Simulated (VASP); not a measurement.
# Ti14CuN16 (a cell with a defect) in VASP: single point with PBE

Aim: the single point of Ti14CuN16 (a cell with a defect) with PBE.

Everything below comes from runs of VASP 6.6.1. Logs are shortened: lines on timing, memory, paths and dates and some standing lists are left out, and cuts for length are marked.

### 1 The cell of the first run

The cell holds a defect, 31 atoms: a = 7.355 Å, b = 7.355 Å, c = 7.355 Å, α = 109.47°, β = 109.47°, γ = 109.47°.

### 2 Single point, PBE

Contents of INCAR:

```
SYSTEM = Ti14CuN16
PREC = Accurate ; ENCUT = 520
EDIFF = 1E-6 ; ISMEAR = 1
SIGMA = 0.1 ; LREAL = Auto
LASPH = .True. ; NELM = 120
ALGO = Normal ; ISIF = 2
LWAVE = .False. ; LCHARG = .False.
GGA = PE ; NBANDS = 150
GGA_COMPAT = .False.
```

Contents of KPOINTS:

```
Automatic mesh
0
Gamma
  3 3 3
  0 0 0
```

Contents of POSCAR:

```
Ti14CuN16
1.0
   -4.2465873400      4.2465873400      4.2465873400
    4.2465873400     -4.2465873400      4.2465873400
    4.2465873400      4.2465873400     -4.2465873400
Cu Ti N
1 14 16
Direct
    0.0469901919      0.0944621365      0.0477340138
   -0.0049299404      0.2508346395      0.7522998746
    0.0078288552      0.5004108260      0.4929537182
    0.0037070841      0.7440781959      0.2466041531
    0.2399866355     -0.0066863713      0.7536698999
    0.2555088183      0.2507957304      0.4996508094
    0.2459179335      0.7440841255      0.0043321337
    0.4905428967     -0.0186027204      0.4912384889
    0.4989001529      0.2508093021      0.2560965412
    0.4922979391      0.5004357654      0.0085053115
    0.4978466339      0.7440889774      0.7407702495
    0.7530094373     -0.0067766271      0.2405955930
    0.7515141216      0.2507977825     -0.0043412543
    0.7552818237      0.5109004398      0.7559856579
    0.7401396672      0.7440716155      0.4985495543
   -0.0014133347     -0.0025327241      0.4992601940
   -0.0135321360      0.2507769708      0.2646990140
   -0.0064052980      0.4957761737     -0.0057415404
   -0.0037510910      0.7361646028      0.7402860845
    0.2505911472     -0.0056867240      0.2512631153
    0.2639685471      0.2507313858     -0.0128502650
    0.2474884744      0.4952635222      0.7481519507
    0.2506391794      0.7572701358      0.5070255113
    0.4985848154     -0.0025364601     -0.0007384475
    0.4996782132      0.2467912839      0.7474659924
    0.5018854823      0.4957899521      0.5025503753
    0.5063974503      0.7573430973      0.2513306915
    0.7434398736     -0.0056943149      0.7441087383
    0.7468104620      0.2468045698      0.5003548753
    0.7474938951      0.4952685827      0.2481691350
    0.7396380633      0.7362267740     -0.0030405458
```

Potentials or basis: VASP PAW PBE potentials, release 64 (Cu, Ti_sv, N).

Command:

```console
cat potpaw_PBE.64/Cu/POTCAR potpaw_PBE.64/Ti_sv/POTCAR potpaw_PBE.64/N/POTCAR > POTCAR
mpirun -np 1 vasp_std > vasp.out
```

OUTCAR:

```text
SYSTEM = Ti14CuN16
   PREC = Accurate
   ENCUT = 520
   EDIFF = 1E-6
   ISMEAR = 1
   LREAL = Auto
   LASPH = .True.
   NELM = 120
   ISIF = 2
   GGA = PE

 ion  position               nearest neighbor table
   1  0.047  0.094  0.048-  17 1.91  21 1.91  28 2.24  20 2.24   2 2.76  13 2.76   9 2.76   6 2.76

   2  0.995  0.251  0.752-  18 2.07  29 2.11  28 2.12  22 2.13  21 2.15  16 2.17   1 2.76
   3  0.008  0.500  0.493-  17 1.95  23 2.07  19 2.10  30 2.13  22 2.13  29 2.22
   4  0.004  0.744  0.247-  18 2.08  20 2.09  23 2.10  31 2.15  30 2.15  16 2.17   7 2.91
   5  0.240  0.993  0.754-  21 1.99  19 2.07  23 2.10  16 2.12  24 2.13  25 2.21
   6  0.256  0.251  0.500-  26 2.07  25 2.11  20 2.12  22 2.13  17 2.15  16 2.17   1 2.76
   7  0.246  0.744  0.004-  18 2.08  20 2.09  27 2.10  19 2.15  22 2.15  24 2.17   4 2.91
   8  0.491  0.981  0.491-  23 2.04  27 2.04  20 2.09  28 2.09  25 2.18  29 2.18
   9  0.499  0.251  0.256-  26 2.07  29 2.11  20 2.12  30 2.13  21 2.15  24 2.17   1 2.76
  10  0.492  0.500  0.009-  21 1.95  27 2.07  31 2.10  22 2.13  30 2.13  25 2.22
  11  0.498  0.744  0.741-  26 2.08  28 2.09  23 2.10  31 2.15  22 2.15  24 2.17  15 2.91
  12  0.753  0.993  0.241-  17 1.99  31 2.07  27 2.10  16 2.12  24 2.12  29 2.21
  13  0.752  0.251  0.996-  18 2.07  25 2.11  28 2.12  30 2.13  17 2.15  24 2.17   1 2.76
  14  0.755  0.511  0.756-  19 2.05  31 2.05  18 2.09  26 2.09  25 2.17  29 2.17
  15  0.740  0.744  0.499-  26 2.08  28 2.09  27 2.10  19 2.15  30 2.15  16 2.17  11 2.91
  16  0.999  0.997  0.499-   5 2.12  12 2.12   6 2.17   2 2.17  15 2.17   4 2.17
  17  0.986  0.251  0.265-   1 1.91   3 1.95  12 1.99   6 2.15  13 2.15
  18  0.994  0.496  0.994-   2 2.07  13 2.07   4 2.08   7 2.08  14 2.09
  19  0.996  0.736  0.740-  14 2.05   5 2.07   3 2.10  15 2.15   7 2.15
  20  0.251  0.994  0.251-   4 2.09   7 2.09   8 2.09   6 2.12   9 2.12   1 2.24
  21  0.264  0.251  0.987-   1 1.91  10 1.95   5 1.99   9 2.15   2 2.15
  22  0.247  0.495  0.748-  10 2.13   3 2.13   6 2.13   2 2.13  11 2.15   7 2.15
  23  0.251  0.757  0.507-   8 2.04   3 2.07   5 2.10  11 2.10   4 2.10
  24  0.499  0.997  0.999-  12 2.12   5 2.13   9 2.17  13 2.17   7 2.17  11 2.17
  25  0.500  0.247  0.747-   6 2.11  13 2.11  14 2.17   8 2.18   5 2.21  10 2.22
  26  0.502  0.496  0.503-   9 2.07   6 2.07  15 2.08  11 2.08  14 2.09
  27  0.506  0.757  0.251-   8 2.04  10 2.07  12 2.10   7 2.10  15 2.10
  28  0.743  0.994  0.744-  11 2.09  15 2.09   8 2.09  13 2.12   2 2.12   1 2.24
  29  0.747  0.247  0.500-   9 2.11   2 2.11  14 2.17   8 2.18  12 2.21   3 2.22
  30  0.747  0.495  0.248-   3 2.13  10 2.13   9 2.13  13 2.13  15 2.15   4 2.15
  31  0.740  0.736  0.997-  14 2.05  12 2.07  10 2.10  11 2.15   4 2.15

  LATTYP: Found a body centered cubic cell.
 ALAT       =     8.4931746800

  Lattice vectors:

 A1 = (  -4.2465873400,   4.2465873400,   4.2465873400)
 A2 = (   4.2465873400,  -4.2465873400,   4.2465873400)
 A3 = (   4.2465873400,   4.2465873400,  -4.2465873400)

Analysis of symmetry for initial positions (statically):
=====================================================================
 Subroutine PRICEL returns:
 Original cell was already a primitive cell.

 Routine SETGRP: Setting up the symmetry group for a
 body centered cubic supercell.

 Subroutine GETGRP returns: Found  1 space group operations
 (whereof  1 operations were pure point group operations)
 out of a pool of 48 trial point group operations.

The static configuration has the point symmetry C_1 .

Analysis of symmetry for dynamics (positions and initial velocities):
=====================================================================
 Subroutine PRICEL returns:
 Original cell was already a primitive cell.

 Routine SETGRP: Setting up the symmetry group for a
 body centered cubic supercell.

 Subroutine GETGRP returns: Found  1 space group operations
 (whereof  1 operations were pure point group operations)
 out of a pool of 48 trial point group operations.

The dynamic configuration has the point symmetry C_1 .

 Subroutine INISYM returns: Found  1 space group operations
 (whereof  1 operations are pure point group operations),
 and found     1 'primitive' translations

----------------------------------------------------------------------------------------

                                     Primitive cell

  volume of cell :     306.3234

  direct lattice vectors                    reciprocal lattice vectors
    -4.246587340  4.246587340  4.246587340     0.000000000  0.117741603  0.117741603
     4.246587340 -4.246587340  4.246587340     0.117741603  0.000000000  0.117741603
     4.246587340  4.246587340 -4.246587340     0.117741603  0.117741603  0.000000000

  length of vectors
     7.355305032  7.355305032  7.355305032     0.166511772  0.166511772  0.166511772

  position of ions in fractional coordinates (direct lattice)
     0.046990192  0.094462136  0.047734014
     0.995070060  0.250834639  0.752299875
     0.007828855  0.500410826  0.492953718
     0.003707084  0.744078196  0.246604153
     0.239986636  0.993313629  0.753669900
     0.255508818  0.250795730  0.499650809
[... 23 lines left out ...]
     0.747493895  0.495268583  0.248169135
     0.739638063  0.736226774  0.996959454

  ion indices of the primitive-cell ions
   primitive index   ion index
                 1           1
                 2           2
                 3           3
                 4           4
                 5           5
                 6           6
[... 23 lines left out ...]
                30          30
                31          31

----------------------------------------------------------------------------------------

 KPOINTS: Automatic mesh

Automatic generation of k-mesh.
 Grid dimensions read from file:
 generate k-points for:    3    3    3

 Generating k-lattice:

  Cartesian coordinates                     Fractional coordinates (reciprocal lattice)
     0.000000000  0.039247201  0.039247201     0.333333333  0.000000000  0.000000000
     0.039247201  0.000000000  0.039247201     0.000000000  0.333333333  0.000000000
     0.039247201  0.039247201  0.000000000     0.000000000  0.000000000  0.333333333

  Length of vectors
     0.055503924  0.055503924  0.055503924

  Shift w.r.t. Gamma in fractional coordinates (k-lattice)
     0.000000000  0.000000000  0.000000000

 Subroutine IBZKPT returns following result:
 ===========================================

 Found     14 irreducible k-points:

 Following reciprocal coordinates:
            Coordinates               Weight
  0.000000  0.000000  0.000000      1.000000
  0.333333  0.000000  0.000000      2.000000
  0.000000  0.333333  0.000000      2.000000
  0.000000  0.000000  0.333333      2.000000
  0.333333  0.000000 -0.333333      2.000000
  0.333333 -0.333333  0.000000      2.000000
  0.000000  0.333333 -0.333333      2.000000
  0.333333  0.333333  0.000000      2.000000
  0.000000  0.333333  0.333333      2.000000
  0.333333  0.000000  0.333333      2.000000
 -0.333333 -0.333333 -0.333333      2.000000
 -0.333333  0.333333  0.333333      2.000000
  0.333333 -0.333333  0.333333      2.000000
  0.333333  0.333333 -0.333333      2.000000
   k-points           NKPTS =     14   k-points in BZ     NKDIM =     14   number of bands    NBANDS=    150
   number of dos      NEDOS =    301   number of ions     NIONS =     31
   total plane-waves  NPLWV = 175616
   dimension x,y,z NGX =    56 NGY =   56 NGZ =   56
   dimension x,y,z NGXF=   112 NGYF=  112 NGZF=  112
   ions per type =               1  14  16
   NGX,Y,Z   is equivalent  to a cutoff of  12.66, 12.66, 12.66 a.u.
   NGXF,Y,Z  is equivalent  to a cutoff of  25.31, 25.31, 25.31 a.u.
 SYSTEM =  Ti14CuN16
   PREC   = accura    normal or accurate (medium, high low for compatibility)
   ISTART =      0    job   : 0-new  1-cont  2-samecut
   ICHARG =      2    charge: 1-file 2-atom 10-const
   ISPIN  =      1    spin polarized calculation?
   LNONCOLLINEAR =      F non collinear calculations
   LSORBIT =      F    spin-orbit coupling
   LASPH  =      T    aspherical Exc in radial PAW
   ENCUT  =  520.0 eV  38.22 Ry    6.18 a.u.  13.68 13.68 13.68*2*pi/ulx,y,z
   NELM   =    120;   NELMIN=  2; NELMDL= -5     # of ELM steps
   EDIFF  = 0.1E-05   stopping-criterion for ELM
   LREAL  =      T    real-space projection
   EDIFFG = 0.1E-04   stopping-criterion for IOM
   NSW    =      0    number of steps for IOM
   IBRION =     -1    ionic relax: 0-MD 1-quasi-New 2-CG
   NFREE  =      0    steps in history (QN), initial steepest desc. (CG)
   ISIF   =      2    stress and relaxation
   ISYM   =      2    0-nonsym 1-usesym 2-fastsym
   POTIM  = 0.5000    time-step for ionic-motion
   TEBEG  =    0.0;   TEEND  =   0.0 temperature during run
   PSTRESS=    0.0 pullay stress
   NELECT =     259.0000    total number of electrons
   NUPDOWN=      -1.0000    fix difference up-down
   EMIN   =  10.00;   EMAX   =-10.00  energy-range for DOS
   EFERMI =   0.00;   METHOD = LEGACY
   ISMEAR =     1;   SIGMA  =   0.10  broadening in eV -4-tet -1-fermi 0-gaus
   EFERMI_NEDOS =   21; number of points for ismear=-14 and -15
   IALGO  =     38    algorithm
   IMIX   =      4    mixing-type and parameters
     AMIX     =   0.40;   BMIX     =  1.00
     AMIX_MAG =   1.60;   BMIX_MAG =  1.00
  volume/ion in A,a.u.               =       9.88        66.68
  Fermi-wavevector in a.u.,A,eV,Ry     =   1.548037  2.925366 32.605258  2.396419
  Thomas-Fermi vector in A             =   2.653045
   LORBIT       =      0    0 simple, 1 ext, 2 COOP (PROOUT), +10 PAW based schemes
   GGA     = PE    functional components
   LHFCALC =     F    Hartree Fock is set to
   AEXX    =    0.0000 exact exchange contribution
   IVDW    =     0    specifies the selected vdW correction
   LEPSILON=     F    determine dielectric tensor
   LRPA    =     F    only Hartree local field effects (RPA)
 non-spin polarized calculation
 Methfessel and Paxton  Order N= 1 SIGMA  =   0.10
  energy-cutoff  :      520.00
  volume of cell :      306.32
 maximum number of plane-waves:      8250
   NGX = 27   NGY = 27   NGZ = 27

 number of electron     259.0000012 magnetization

 Free energy of the ion-electron system (eV)
  ---------------------------------------------------
  ext. energy  EPLUGINS =         0.00000000
  ---------------------------------------------------
  free energy    TOTEN  =      -294.12964693 eV

  energy without entropy =     -294.12319413  energy(sigma->0) =     -294.12749600

 E-fermi :  10.2450     XC(G=0): -12.6532

 val. band max:       10.2401791624   @ k =   0.3333   0.3333  -0.3333
 cond. band min:      10.2518945908   @ k =  -0.3333  -0.3333  -0.3333
 fundamental gap:      0.0117154284
 Fermi energy:        10.2450403419

 k-point     1 :       0.0000    0.0000    0.0000
  band No.  band energies     occupation
      1     -47.7306      2.00000
      2     -47.7030      2.00000
      3     -47.6936      2.00000
      4     -47.6840      2.00000
      5     -47.6505      2.00000
      6     -47.6501      2.00000
[... 2005 lines left out ...]
    140      11.4845     -0.00000
    141      11.5249     -0.00000
 [bands above 141 left out]

------------------------ aborting loop because EDIFF is reached ----------------------------------------

  FORCE on cell =-STRESS in cart. coord.  units (eV):
  Direction    XX          YY          ZZ          XY          YZ          ZX
  --------------------------------------------------------------------------------------
  -------------------------------------------------------------------------------------
  Total        0.5500596     -3.0149408      0.5267002     -0.0014026     -0.0057097      0.1586146
  in kB        2.8770021    -15.7691830      2.7548244     -0.0073363     -0.0298637      0.8296092
  external PRESSURE =      -3.3791188 kB  Pullay stress =       0.0000000 kB

 VOLUME and BASIS-vectors are now :
 -----------------------------------------------------------------------------
  energy-cutoff  :      520.00
  volume of cell :      306.32
      direct lattice vectors                 reciprocal lattice vectors
    -4.246587340  4.246587340  4.246587340     0.000000000  0.117741603  0.117741603
     4.246587340 -4.246587340  4.246587340     0.117741603  0.000000000  0.117741603
     4.246587340  4.246587340 -4.246587340     0.117741603  0.117741603  0.000000000

 POSITION                                       TOTAL-FORCE (eV/Angst)
 -----------------------------------------------------------------------------------
      0.40430      0.00111      0.39798        -0.036158      0.000916     -0.034349
      0.03425      6.35517      2.09614        -0.010857     -0.007247      0.001208
      4.18516      0.00158      0.06491         0.000683     -0.000304     -0.008820
      4.19128     -2.09682      2.12831        -0.003465     -0.008507      0.009873
      6.39959      0.00146      2.03679        -0.006300     -0.001155     -0.004743
      2.10180      2.14183      0.02826         0.003861     -0.004197     -0.010582
[... 23 lines left out ...]
     -0.01722      2.12497      4.22363         0.000506     -0.002011      0.000037
      4.21919      4.24816      2.03371         0.005360      0.000815      0.016809
 -----------------------------------------------------------------------------------
    total drift:                               -0.021928     -0.001482     -0.017824

  FREE ENERGIE OF THE ION-ELECTRON SYSTEM (eV)
  ---------------------------------------------------
  free  energy   TOTEN  =      -294.1296469300 eV

  energy  without entropy=     -294.1231941272  energy(sigma->0) =     -294.12749600
```

Run time: 43 min. Hardware: 1 thread of Intel Xeon 8259CL, shared host; peak memory 0.69 GiB.

Results:

- Free energy: -294.1296 eV
- Pressure: -0.3 GPa
- Largest force: 0.050 eV/Å
- Band gap on the k mesh: zero (an odd number of electrons rules out a gap without spin polarisation)

Forces in eV/Å, atoms in the order of the input:
```
Cu  -0.036  0.001 -0.034
Ti  -0.011 -0.007  0.001
Ti   0.001  0.000 -0.009
Ti  -0.003 -0.009  0.010
Ti  -0.006 -0.001 -0.005
Ti   0.004 -0.004 -0.011
Ti   0.007 -0.012 -0.001
Ti   0.001  0.000  0.007
Ti  -0.012  0.008  0.001
Ti  -0.013  0.000  0.002
Ti  -0.006  0.010  0.007
Ti   0.001  0.002 -0.007
Ti   0.007  0.005 -0.012
Ti  -0.006 -0.002 -0.006
Ti   0.007  0.011 -0.005
N    0.001  0.000  0.001
N    0.011 -0.001  0.011
N    0.005  0.016  0.004
N    0.020  0.001  0.011
N    0.003 -0.007  0.004
N    0.013  0.000  0.016
N    0.002  0.000 -0.001
N   -0.011 -0.001  0.003
N    0.001  0.000  0.002
N    0.005  0.001  0.000
N    0.003 -0.014  0.002
N    0.000  0.000 -0.014
N    0.005  0.006  0.004
N    0.001  0.001  0.002
N    0.001 -0.002  0.000
N    0.005  0.001  0.017
```

Stress tensor (GPa, compression positive):
```
 0.29  0.00  0.08
 0.00 -1.58  0.00
 0.08  0.00  0.28
```

Caveat: an odd number of electrons without spin polarisation forces a metal; a magnetic or distorted state may lie lower. With open d or f shells a metallic result of PBE can be an artefact of self-interaction; +U or a hybrid may open a gap.
